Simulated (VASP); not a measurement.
# In (Fd-3m) in VASP: notebook

The runs below take In through single point, with PBEsol.

Program: VASP 6.6.1. These are calculated values, not measurements. Logs are shortened: lines on timing, memory, paths and dates and some standing lists are left out, and cuts for length are marked.

### 1 The cell of the first run

Symmetry: Fd-3m, No. 227, cubic system. The conventional cell has a = 5.538 Å, b = 5.538 Å, c = 5.538 Å, α = 90.00°, β = 90.00°, γ = 90.00°. Within 3.2 Å of In (site symmetry -43m) lie 4 In at 2.40 Å.

This isn't the form of In at room conditions, which is tetragonal.

### 2 Single point, PBEsol (21.23 Å³/atom)

File INCAR:

```
  ALGO = Normal
  EDIFF = 1E-6
  ENCUT = 500
  GGA = PS
  GGA_COMPAT = F
  ISIF = 2
  ISMEAR = -1
  LASPH = T
  LCHARG = F
  LREAL = F
  LWAVE = F
  NBANDS = 20
  NELM = 120
  PREC = Accurate
  SIGMA = 0.08
```

File KPOINTS:

```
k-points
0
Gamma
  10 10 10
```

File POSCAR:

```
In
1.0
    0.0000000000      2.7690184126      2.7690184126
    2.7690184126      0.0000000000      2.7690184126
    2.7690184126      2.7690184126      0.0000000000
In
2
Direct
   -0.1250000000     -0.1250000000     -0.1250000000
    0.1250000000      0.1250000000      0.1250000000
```

Potentials or basis: VASP PAW PBE potentials, release 64 (In_d).

Command:

```sh
$ cat potpaw_PBE.64/In_d/POTCAR > POTCAR
$ mpirun -np 1 vasp_std > vasp.out
```

OUTCAR:

```text
EDIFF = 1E-6
   ENCUT = 500
   GGA = PS
   ISIF = 2
   ISMEAR = -1
   LASPH = T
   LREAL = F
   NELM = 120
   PREC = Accurate

 ion  position               nearest neighbor table
   1  0.875  0.875  0.875-   2 2.40   2 2.40   2 2.40   2 2.40
   2  0.125  0.125  0.125-   1 2.40   1 2.40   1 2.40   1 2.40

  LATTYP: Found a face centered cubic cell.
 ALAT       =     5.5380368252

  Lattice vectors:

 A1 = (   0.0000000000,   2.7690184126,   2.7690184126)
 A2 = (   2.7690184126,   0.0000000000,   2.7690184126)
 A3 = (   2.7690184126,   2.7690184126,   0.0000000000)

Analysis of symmetry for initial positions (statically):
=====================================================================
 Subroutine PRICEL returns:
 Original cell was already a primitive cell.

 Routine SETGRP: Setting up the symmetry group for a
 face centered cubic supercell.

 Subroutine GETGRP returns: Found 48 space group operations
 (whereof 12 operations were pure point group operations)
 out of a pool of 48 trial point group operations.

The static configuration has the point symmetry D_3d.
 The point group associated with its full space group is O_h .

Analysis of symmetry for dynamics (positions and initial velocities):
=====================================================================
 Subroutine PRICEL returns:
 Original cell was already a primitive cell.

 Routine SETGRP: Setting up the symmetry group for a
 face centered cubic supercell.

 Subroutine GETGRP returns: Found 48 space group operations
 (whereof 12 operations were pure point group operations)
 out of a pool of 48 trial point group operations.

The dynamic configuration has the point symmetry D_3d.
 The point group associated with its full space group is O_h .

 Subroutine INISYM returns: Found 48 space group operations
 (whereof 12 operations are pure point group operations),
 and found     1 'primitive' translations

----------------------------------------------------------------------------------------

                                     Primitive cell

  volume of cell :      42.4627

  direct lattice vectors                    reciprocal lattice vectors
     0.000000000  2.769018413  2.769018413    -0.180569402  0.180569402  0.180569402
     2.769018413  0.000000000  2.769018413     0.180569402 -0.180569402  0.180569402
     2.769018413  2.769018413  0.000000000     0.180569402  0.180569402 -0.180569402
[... 79 lines left out ...]
   LNONCOLLINEAR =      F non collinear calculations
   LSORBIT =      F    spin-orbit coupling
   LASPH  =      T    aspherical Exc in radial PAW
   ENCUT  =  500.0 eV  36.75 Ry    6.06 a.u.   7.14  7.14  7.14*2*pi/ulx,y,z
   NELM   =    120;   NELMIN=  2; NELMDL= -5     # of ELM steps
   EDIFF  = 0.1E-05   stopping-criterion for ELM
   LREAL  =      F    real-space projection
   EDIFFG = 0.1E-04   stopping-criterion for IOM
   NSW    =      0    number of steps for IOM
   IBRION =     -1    ionic relax: 0-MD 1-quasi-New 2-CG
   NFREE  =      0    steps in history (QN), initial steepest desc. (CG)
   ISIF   =      2    stress and relaxation
   ISYM   =      2    0-nonsym 1-usesym 2-fastsym
   POTIM  = 0.5000    time-step for ionic-motion
   TEBEG  =    0.0;   TEEND  =   0.0 temperature during run
   PSTRESS=    0.0 pullay stress
   NELECT =      26.0000    total number of electrons
   NUPDOWN=      -1.0000    fix difference up-down
   EMIN   =  10.00;   EMAX   =-10.00  energy-range for DOS
   EFERMI =   0.00;   METHOD = LEGACY
   ISMEAR =    -1;   SIGMA  =   0.08  broadening in eV -4-tet -1-fermi 0-gaus
   EFERMI_NEDOS =   21; number of points for ismear=-14 and -15
   IALGO  =     38    algorithm
   IMIX   =      4    mixing-type and parameters
     AMIX     =   0.40;   BMIX     =  1.00
     AMIX_MAG =   1.60;   BMIX_MAG =  1.00
  volume/ion in A,a.u.               =      21.23       143.28
  Fermi-wavevector in a.u.,A,eV,Ry     =   1.390156  2.627013 26.293705  1.932533
  Thomas-Fermi vector in A             =   2.514118
   LORBIT       =      0    0 simple, 1 ext, 2 COOP (PROOUT), +10 PAW based schemes
   GGA     = PS    functional components
   LHFCALC =     F    Hartree Fock is set to
   AEXX    =    0.0000 exact exchange contribution
   IVDW    =     0    specifies the selected vdW correction
   LEPSILON=     F    determine dielectric tensor
   LRPA    =     F    only Hartree local field effects (RPA)
 non-spin polarized calculation
  energy-cutoff  :      500.00
  volume of cell :       42.46
 maximum number of plane-waves:      1091
 NGX is ok and might be reduce to    30

 number of electron      25.9999995 magnetization

 Free energy of the ion-electron system (eV)
  ---------------------------------------------------
  ext. energy  EPLUGINS =         0.00000000
  ---------------------------------------------------
  free energy    TOTEN  =        -2.41310089 eV

  energy without entropy =       -2.39575311  energy(sigma->0) =       -2.40442700

 E-fermi :   9.4186     XC(G=0): -11.1787

 val. band max:        9.3115874933   @ k =   0.2000   0.0000   0.0000
 cond. band min:       9.4501415955   @ k =   0.4000   0.2000   0.0000
 fundamental gap:      0.1385541022
 Fermi energy:         9.4185520152

 k-point     1 :       0.0000    0.0000    0.0000
  band No.  band energies     occupation
      1      -6.5395      2.00000
      2      -6.5395      2.00000
      3      -6.5395      2.00000
      4      -6.4127      2.00000
      5      -6.4127      2.00000
      6      -5.0324      2.00000
[... 541 lines left out ...]
     19      23.1899      0.00000
     20      23.9250      0.00000

 [... further k-points ...]

------------------------ aborting loop because EDIFF is reached ----------------------------------------

  FORCE on cell =-STRESS in cart. coord.  units (eV):
  Direction    XX          YY          ZZ          XY          YZ          ZX
  --------------------------------------------------------------------------------------
  -------------------------------------------------------------------------------------
  Total       13.8206867     13.8206867     13.8206867      0.0000000      0.0000000      0.0000000
  in kB      521.4740234    521.4740234    521.4740234      0.0000000      0.0000000      0.0000000
  external PRESSURE =     521.4740234 kB  Pullay stress =       0.0000000 kB

 VOLUME and BASIS-vectors are now :
 -----------------------------------------------------------------------------
  energy-cutoff  :      500.00
  volume of cell :       42.46
      direct lattice vectors                 reciprocal lattice vectors
     0.000000000  2.769018413  2.769018413    -0.180569402  0.180569402  0.180569402
     2.769018413  0.000000000  2.769018413     0.180569402 -0.180569402  0.180569402
     2.769018413  2.769018413  0.000000000     0.180569402  0.180569402 -0.180569402

 POSITION                                       TOTAL-FORCE (eV/Angst)
 -----------------------------------------------------------------------------------
      4.84578      4.84578      4.84578         0.000000      0.000000      0.000000
      0.69225      0.69225      0.69225        -0.000000     -0.000000     -0.000000
 -----------------------------------------------------------------------------------
    total drift:                               -0.000000      0.000000      0.000000

  FREE ENERGIE OF THE ION-ELECTRON SYSTEM (eV)
  ---------------------------------------------------
  free  energy   TOTEN  =        -2.4131008930 eV

  energy  without entropy=       -2.3957531101  energy(sigma->0) =       -2.40442700
```

Wall time 26 s (1 thread of Intel Xeon (Emerald Rapids), shared host); peak memory 0.18 GiB.

Results:

| Property | Result |
| --- | --- |
| Free energy | -2.4131 eV |
| Pressure | 52.1 GPa |
| Band gap on the k mesh | zero (bands 13 and 14 overlap by 6.85 eV) |

Caveat: the cell stands under pressure; the PAW data sets were made with another functional, which shifts forces and pressure a little; spin-orbit coupling is left out, which moves the levels of the heavy elements.

### 3 Single point, PBEsol

This run uses another cell than the first one, of 29.72 Å³/atom.

File INCAR:

```
  PREC = Accurate
  ENCUT = 500
  EDIFF = 1E-6
  ISMEAR = -5
  SIGMA = 0.1
  LREAL = False
  LASPH = True
  NELM = 120
  ALGO = Normal
  ISIF = 2
  LWAVE = False
  LCHARG = False
  GGA = PS
  NBANDS = 20
  GGA_COMPAT = False
```

File KPOINTS:

```
regular mesh
0
Gamma
  10 10 10
```

File POSCAR:

```
In
1.0
    0.0000000000      3.0976702786      3.0976702786
    3.0976702786      0.0000000000      3.0976702786
    3.0976702786      3.0976702786      0.0000000000
In
2
Direct
   -0.1250000000     -0.1250000000     -0.1250000000
    0.1250000000      0.1250000000      0.1250000000
```

Potentials or basis: VASP PAW PBE potentials, release 64 (In_d).

Command:

```sh
$ cat potpaw_PBE.64/In_d/POTCAR > POTCAR
$ mpirun -np 1 vasp_std > vasp.out
```

Wall time 56 s (1 thread of Intel Xeon 8481C, shared host); peak memory 0.19 GiB.

It converged, with:

* Free energy: -4.9443 eV
* Pressure: 7.6 GPa
* Band gap on the k mesh: zero (bands 13 and 14 overlap by 4.48 eV)

Levels at points of the mesh, in eV from the Fermi level:
```
           k point  band 9  band 10  band 11  band 12  band 13  band 14  band 15  band 16  band 17  band 18
(0.00, 0.00, 0.00)  -13.96   -13.96    -9.03     3.03     3.03     3.03     4.15     4.62     4.62     4.62
(0.50, 0.00, 0.00)  -13.91   -13.91    -6.77    -4.47     1.32     1.32     3.31     5.56     5.56     6.74
(0.50, 0.50, 0.00)  -13.86   -13.86    -5.13    -5.13    -0.60    -0.60     2.74     2.74    11.58    11.58
```

Caveat: the cell stands under pressure; the PAW data sets were made with another functional, which shifts forces and pressure a little; spin-orbit coupling is left out, which moves the levels of the heavy elements; tetrahedron occupations give inexact forces and stress in metals.

The gap in the log of VASP goes by the Fermi energy; the results here count the filled bands.